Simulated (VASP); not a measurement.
# Si5Br in VASP: relaxation of the atoms with PBE+D3(BJ)

Aim: the relaxation of the atoms of Si5Br with PBE+D3(BJ).

Everything below comes from runs of VASP 6.6.1. Logs are shortened: lines on timing, memory, paths and dates and some standing lists are left out, and cuts for length are marked.

**1. The cell of the first run**

The cell holds a slab with vacuum, 24 atoms: a = 7.667 Å, b = 3.833 Å, c = 30.382 Å, α = 90.00°, β = 90.00°, γ = 90.00°.

**2. Relaxation of the atoms, PBE+D3(BJ)**

Contents of INCAR:

```
SYSTEM = Si5Br
ALGO = Normal
DIPOL = 0.5 0.5 0.500
EDIFF = 1E-7
EDIFFG = -0.08
ENCUT = 520
GGA = PE
IBRION = 2
IDIPOL = 3
ISIF = 2
ISMEAR = 0
IVDW = 12
LASPH = .TRUE.
LCHARG = .FALSE.
LDIPOL = .TRUE.
LREAL = Auto
LUSENCCL = .FALSE.
LWAVE = .FALSE.
NELM = 100
NSW = 80
PREC = Accurate
SIGMA = 0.03
```

Contents of KPOINTS:

```
k-points
0
G
  3 5 1
  0 0 0
```

Contents of POSCAR:

```
Si5Br
1.0
    7.6665820934      0.0000000000      0.0000000000
    0.0000000000      3.8332910467      0.0000000000
    0.0000000000      0.0000000000     30.3824573874
Si Br
20 4
Direct
   -0.0939140795      0.0000000000      0.2992680903
    0.5939140795      1.0000000000      0.2992680903
    0.5000000000      0.5000000000      0.3438751813
    0.0000000000      0.5000000000      0.3438751813
    0.2500000000      0.5000000000      0.3884822724
    0.7500000000      0.5000000000      0.3884822724
    0.7500000000      1.0000000000      0.4330893634
    0.2500000000      0.0000000000      0.4330893634
    0.5000000000      0.0000000000      0.4776964545
    0.0000000000      0.0000000000      0.4776964545
    0.0000000000      0.5000000000      0.5223035455
    0.5000000000      0.5000000000      0.5223035455
    0.7500000000      0.5000000000      0.5669106366
    0.2500000000      0.5000000000      0.5669106366
    0.2500000000      0.0000000000      0.6115177276
    0.7500000000      0.0000000000      0.6115177276
    0.0000000000      0.0000000000      0.6561248187
    0.5000000000      0.0000000000      0.6561248187
    0.4060859205      0.5000000000      0.7007319097
    0.0939140795      0.5000000000      0.7007319097
    0.5146740749      0.5000000000      0.7696038898
   -0.0146740749      0.5000000000      0.7696038898
    0.0146740749      0.0000000000      0.2303961102
    0.4853259251      1.0000000000      0.2303961102
```

Potentials or basis: VASP PAW PBE potentials, release 64 (Si, Br).

Launch:

```
$ cat potpaw_PBE.64/Si/POTCAR potpaw_PBE.64/Br/POTCAR > POTCAR
$ mpirun -np 1 vasp_std > vasp.out
```

OUTCAR:

```text
SYSTEM = Si5Br
   EDIFF = 1E-7
   EDIFFG = -0.08
   ENCUT = 520
   GGA = PE
   IBRION = 2
   ISIF = 2
   ISMEAR = 0
   IVDW = 12
   LASPH = .TRUE.
   LREAL = Auto
   NELM = 100
   NSW = 80
   PREC = Accurate
 IVDW          = 12

 ion  position               nearest neighbor table
   1  0.906  0.000  0.299-  23 2.25   2 2.39   4 2.46   4 2.46
   2  0.594  0.000  0.299-  24 2.25   1 2.39   3 2.46   3 2.46
   3  0.500  0.500  0.344-   5 2.35   6 2.35   2 2.46   2 2.46
   4  0.000  0.500  0.344-   5 2.35   6 2.35   1 2.46   1 2.46
   5  0.250  0.500  0.388-   8 2.35   8 2.35   3 2.35   4 2.35
   6  0.750  0.500  0.388-   7 2.35   7 2.35   3 2.35   4 2.35
[... 12 lines left out ...]
  19  0.406  0.500  0.701-  21 2.25  20 2.39  18 2.46  18 2.46
  20  0.094  0.500  0.701-  22 2.25  19 2.39  17 2.46  17 2.46
  21  0.515  0.500  0.770-  19 2.25
  22  0.985  0.500  0.770-  20 2.25
  23  0.015  0.000  0.230-   1 2.25
  24  0.485  0.000  0.230-   2 2.25

  LATTYP: Found a simple orthorhombic cell.
 ALAT       =     3.8332910467
 B/A-ratio  =     2.0000000000
 C/A-ratio  =     7.9259458823

  Lattice vectors:

 A1 = (   0.0000000000,  -3.8332910467,   0.0000000000)
 A2 = (   7.6665820934,   0.0000000000,   0.0000000000)
 A3 = (   0.0000000000,   0.0000000000,  30.3824573874)

Analysis of symmetry for initial positions (statically):
=====================================================================
 Subroutine PRICEL returns:
 Original cell was already a primitive cell.

 Routine SETGRP: Setting up the symmetry group for a
 simple orthorhombic supercell.

 Subroutine GETGRP returns: Found  8 space group operations
 (whereof  2 operations were pure point group operations)
 out of a pool of  8 trial point group operations.

The static configuration has the point symmetry C_1h.
 The point group associated with its full space group is D_2h.

Analysis of symmetry for dynamics (positions and initial velocities):
=====================================================================
 Subroutine PRICEL returns:
 Original cell was already a primitive cell.

 Routine SETGRP: Setting up the symmetry group for a
 simple orthorhombic supercell.

 Subroutine GETGRP returns: Found  8 space group operations
 (whereof  2 operations were pure point group operations)
 out of a pool of  8 trial point group operations.

The dynamic configuration has the point symmetry C_1h.
 The point group associated with its full space group is D_2h.

 Subroutine INISYM returns: Found  8 space group operations
 (whereof  2 operations are pure point group operations),
 and found     1 'primitive' translations

----------------------------------------------------------------------------------------

                                     Primitive cell

  volume of cell :     892.8870

  direct lattice vectors                    reciprocal lattice vectors
     7.666582093  0.000000000  0.000000000     0.130436221  0.000000000  0.000000000
     0.000000000  3.833291047  0.000000000     0.000000000  0.260872443  0.000000000
     0.000000000  0.000000000 30.382457387     0.000000000  0.000000000  0.032913730

  length of vectors
     7.666582093  3.833291047 30.382457387     0.130436221  0.260872443  0.032913730

  position of ions in fractional coordinates (direct lattice)
     0.906085920  0.000000000  0.299268090
     0.593914080  0.000000000  0.299268090
     0.500000000  0.500000000  0.343875181
     0.000000000  0.500000000  0.343875181
     0.250000000  0.500000000  0.388482272
     0.750000000  0.500000000  0.388482272
[... 16 lines left out ...]
     0.014674075  0.000000000  0.230396110
     0.485325925  0.000000000  0.230396110

  ion indices of the primitive-cell ions
   primitive index   ion index
                 1           1
                 2           2
                 3           3
                 4           4
                 5           5
                 6           6
[... 16 lines left out ...]
                23          23
                24          24

----------------------------------------------------------------------------------------

 KPOINTS: k-points

Automatic generation of k-mesh.
 Grid dimensions read from file:
 generate k-points for:    3    5    1

 Generating k-lattice:

  Cartesian coordinates                     Fractional coordinates (reciprocal lattice)
     0.043478740  0.000000000  0.000000000     0.333333333  0.000000000  0.000000000
     0.000000000  0.052174489  0.000000000     0.000000000  0.200000000  0.000000000
     0.000000000  0.000000000  0.032913730     0.000000000  0.000000000  1.000000000

  Length of vectors
     0.043478740  0.052174489  0.032913730

  Shift w.r.t. Gamma in fractional coordinates (k-lattice)
     0.000000000  0.000000000  0.000000000

 Subroutine IBZKPT returns following result:
 ===========================================

 Found      6 irreducible k-points:

 Following reciprocal coordinates:
            Coordinates               Weight
  0.000000  0.000000  0.000000      1.000000
  0.333333  0.000000  0.000000      2.000000
  0.000000  0.200000  0.000000      2.000000
  0.333333  0.200000  0.000000      4.000000
  0.000000  0.400000  0.000000      2.000000
  0.333333  0.400000  0.000000      4.000000
   k-points           NKPTS =      6   k-points in BZ     NKDIM =      6   number of bands    NBANDS=     67
   number of dos      NEDOS =    301   number of ions     NIONS =     24
   total plane-waves  NPLWV = 432000
   dimension x,y,z NGX =    60 NGY =   30 NGZ =  240
   dimension x,y,z NGXF=   120 NGYF=   60 NGZF=  480
   ions per type =              20   4
   NGX,Y,Z   is equivalent  to a cutoff of  13.01, 13.01, 13.13 a.u.
   NGXF,Y,Z  is equivalent  to a cutoff of  26.02, 26.02, 26.26 a.u.
 SYSTEM =  Si5Br
   PREC   = accura    normal or accurate (medium, high low for compatibility)
   ISTART =      0    job   : 0-new  1-cont  2-samecut
   ICHARG =      2    charge: 1-file 2-atom 10-const
   ISPIN  =      1    spin polarized calculation?
   LNONCOLLINEAR =      F non collinear calculations
   LSORBIT =      F    spin-orbit coupling
   LASPH  =      T    aspherical Exc in radial PAW
   ENCUT  =  520.0 eV  38.22 Ry    6.18 a.u.  14.25  7.13 56.49*2*pi/ulx,y,z
   NELM   =    100;   NELMIN=  2; NELMDL= -5     # of ELM steps
   EDIFF  = 0.1E-06   stopping-criterion for ELM
   LREAL  =      T    real-space projection
   EDIFFG = -.8E-01   stopping-criterion for IOM
   NSW    =     80    number of steps for IOM
   IBRION =      2    ionic relax: 0-MD 1-quasi-New 2-CG
   NFREE  =      1    steps in history (QN), initial steepest desc. (CG)
   ISIF   =      2    stress and relaxation
   ISYM   =      2    0-nonsym 1-usesym 2-fastsym
   POTIM  = 0.5000    time-step for ionic-motion
   TEBEG  =    0.0;   TEEND  =   0.0 temperature during run
   PSTRESS=    0.0 pullay stress
   NELECT =     108.0000    total number of electrons
   NUPDOWN=      -1.0000    fix difference up-down
   EMIN   =  10.00;   EMAX   =-10.00  energy-range for DOS
   EFERMI =   0.00;   METHOD = LEGACY
   ISMEAR =     0;   SIGMA  =   0.03  broadening in eV -4-tet -1-fermi 0-gaus
   EFERMI_NEDOS =   21; number of points for ismear=-14 and -15
   IALGO  =     38    algorithm
   IMIX   =      4    mixing-type and parameters
     AMIX     =   0.40;   BMIX     =  1.00
     AMIX_MAG =   1.60;   BMIX_MAG =  1.00
  volume/ion in A,a.u.               =      37.20       251.06
  Fermi-wavevector in a.u.,A,eV,Ry     =   0.809625  1.529969  8.918519  0.655493
  Thomas-Fermi vector in A             =   1.918650
   LORBIT       =      0    0 simple, 1 ext, 2 COOP (PROOUT), +10 PAW based schemes
   GGA     = PE    functional components
   LHFCALC =     F    Hartree Fock is set to
   AEXX    =    0.0000 exact exchange contribution
   IVDW    =    12    specifies the selected vdW correction
   LEPSILON=     F    determine dielectric tensor
   LRPA    =     F    only Hartree local field effects (RPA)
 conjugate gradient relaxation of ions
 non-spin polarized calculation
 Gauss-broadening in eV      SIGMA  =   0.03
  energy-cutoff  :      520.00
  volume of cell :      892.89
 maximum number of plane-waves:     24120
 NGX is ok and might be reduce to    60
   NGX = 29   NGY = 15   NGZ =113

--------------------------------------- Ionic step        1  -------------------------------------------

 number of electron     108.0000002 magnetization

 Free energy of the ion-electron system (eV)
  ---------------------------------------------------
  ext. energy  EPLUGINS =         0.00000000
  ---------------------------------------------------
  free energy    TOTEN  =      -117.32726968 eV

  energy without entropy =     -117.32726968  energy(sigma->0) =     -117.32726968

------------------------ aborting loop because EDIFF is reached ----------------------------------------

 Edisp (eV)   -6.32348

 E8    (eV) :    -2.6452
[... 171 lines left out ...]
  FREE ENERGIE OF THE ION-ELECTRON SYSTEM (eV)
  ---------------------------------------------------
  free  energy   TOTEN  =      -124.0990259191 eV

  energy  without entropy=     -124.0990259191  energy(sigma->0) =     -124.09902592

[... ionic steps 4 to 7 ...]

--------------------------------------- Ionic step        8  -------------------------------------------

 number of electron     108.0000000 magnetization

------------------------ aborting loop because EDIFF is reached ----------------------------------------
[... 113 lines left out ...]
  FREE ENERGIE OF THE ION-ELECTRON SYSTEM (eV)
  ---------------------------------------------------
  free  energy   TOTEN  =      -124.2870711632 eV

  energy  without entropy=     -124.2870711632  energy(sigma->0) =     -124.28707116

 dipolmoment           0.000000      0.000000      0.000000 electrons x Angstroem

--------------------------------------- Ionic step       10  -------------------------------------------

 number of electron     107.9999999 magnetization

 dipolmoment           0.000000      0.000000     -0.000000 electrons x Angstroem

 Free energy of the ion-electron system (eV)
  ---------------------------------------------------
  ext. energy  EPLUGINS =         0.00000000
  ---------------------------------------------------
  free energy    TOTEN  =      -117.94222218 eV

  energy without entropy =     -117.94222218  energy(sigma->0) =     -117.94222218

 E-fermi :   0.5064     XC(G=0):  -5.7763

 val. band max:        0.3539047699   @ k =   0.3333   0.0000   0.0000
 cond. band min:       1.2508276069   @ k =   0.0000   0.0000   0.0000
 fundamental gap:      0.8969228370
 Fermi energy:         0.5064244976

 k-point     1 :       0.0000    0.0000    0.0000
  band No.  band energies     occupation
      1     -14.6892      2.00000
      2     -14.6892      2.00000
      3     -14.4807      2.00000
      4     -14.4807      2.00000
      5     -11.2584      2.00000
      6     -10.9327      2.00000
[... 403 lines left out ...]
     65       3.2206      0.00000
     66       3.6343      0.00000
 [bands above 66 left out]

------------------------ aborting loop because EDIFF is reached ----------------------------------------

 vacuum level on the upper side and lower side of the slab       (xc-potential included)        -0.115        -0.115

 Edisp (eV)   -6.35158

 E8    (eV) :    -2.6582

  FORCE on cell =-STRESS in cart. coord.  units (eV):
  Direction    XX          YY          ZZ          XY          YZ          ZX
  --------------------------------------------------------------------------------------
  -------------------------------------------------------------------------------------
  Total      -3.53788     0.68132    -3.02324    -0.00000     0.00000     0.00000
  in kB      -6.34829     1.22255    -5.42484    -0.00000     0.00000     0.00000
  external pressure =       -3.52 kB  Pullay stress =        0.00 kB
[... 39 lines left out ...]
  FREE ENERGIE OF THE ION-ELECTRON SYSTEM (eV)
  ---------------------------------------------------
  free  energy   TOTEN  =      -124.2937990232 eV

  energy  without entropy=     -124.2937990232  energy(sigma->0) =     -124.29379902

 reached required accuracy - stopping structural energy minimisation

 vacuum level on the upper side and lower side of the slab         5.795         5.795
```

Wall time 12 min (1 × NVIDIA H100 80GB with 1 thread of AMD EPYC 7R13 (Zen 3), shared host); peak memory 1.7 GiB.

What came out:

```
Free energy                  : -124.2938 eV
Energy gained by relaxing    : 26.8 meV/atom
Ionic steps                  : 10
Largest force after relaxing : 0.078 eV/Å
Band gap on the k mesh       : 0.90 eV (least direct gap 0.93 eV)
Dispersion energy per atom   : -0.265 eV
```

Forces in eV/Å, atoms in the order of the input:
```
Si  -0.004  0.000  0.047
Si   0.004  0.000  0.047
Si  -0.005  0.000  0.053
Si   0.005  0.000  0.053
Si   0.000  0.000  0.007
Si   0.000  0.000  0.058
Si   0.000  0.000  0.078
Si   0.000  0.000  0.069
Si   0.017  0.000  0.051
Si  -0.017  0.000  0.051
Si   0.017  0.000 -0.051
Si  -0.017  0.000 -0.051
Si   0.000  0.000 -0.069
Si   0.000  0.000 -0.078
Si   0.000  0.000 -0.058
Si   0.000  0.000 -0.007
Si  -0.005  0.000 -0.053
Si   0.005  0.000 -0.053
Si  -0.004  0.000 -0.047
Si   0.004  0.000 -0.047
Br  -0.035  0.000  0.010
Br   0.035  0.000  0.010
Br  -0.035  0.000 -0.010
Br   0.035  0.000 -0.010
```

The path:
```tsv
step	energy change (eV)	largest force (eV/Å)	pressure (GPa)
1	0.0000	1.4770	-0.94
2	-0.4409	0.6888	-0.84
3	-0.4483	0.7187	-0.80
4	-0.5272	0.3377	-0.68
5	-0.5669	0.4996	-0.50
6	-0.6183	0.2132	-0.48
7	-0.6214	0.1650	-0.47
8	-0.6361	0.1051	-0.37
9	-0.6363	0.1154	-0.36
10	-0.6430	0.0783	-0.35
```

Final structure:
```
Si Br
1.0
     7.66658    0.00000    0.00000
     0.00000    3.83329    0.00000
     0.00000    0.00000   30.38246
Si Br
20 4
Direct
  0.90779 0.00000 0.30221
  0.59221 0.00000 0.30221
  0.51079 0.50000 0.34203
  0.98921 0.50000 0.34203
  0.25000 0.50000 0.38397
  0.75000 0.50000 0.39043
  0.75000 0.00000 0.43407
  0.25000 0.00000 0.43024
  0.49828 0.00000 0.47733
  0.00172 0.00000 0.47733
  0.99828 0.50000 0.52267
  0.50172 0.50000 0.52267
  0.75000 0.50000 0.56976
  0.25000 0.50000 0.56593
  0.25000 0.00000 0.60957
  0.75000 0.00000 0.61603
  0.01079 0.00000 0.65797
  0.48921 0.00000 0.65797
  0.40779 0.50000 0.69779
  0.09221 0.50000 0.69779
  0.50442 0.50000 0.76704
  0.99558 0.50000 0.76704
  0.00442 0.00000 0.23296
  0.49558 0.00000 0.23296
```

Caveat: the relaxation stopped at a loose force limit of 0.08 eV/Å, so its end isn't a converged minimum.
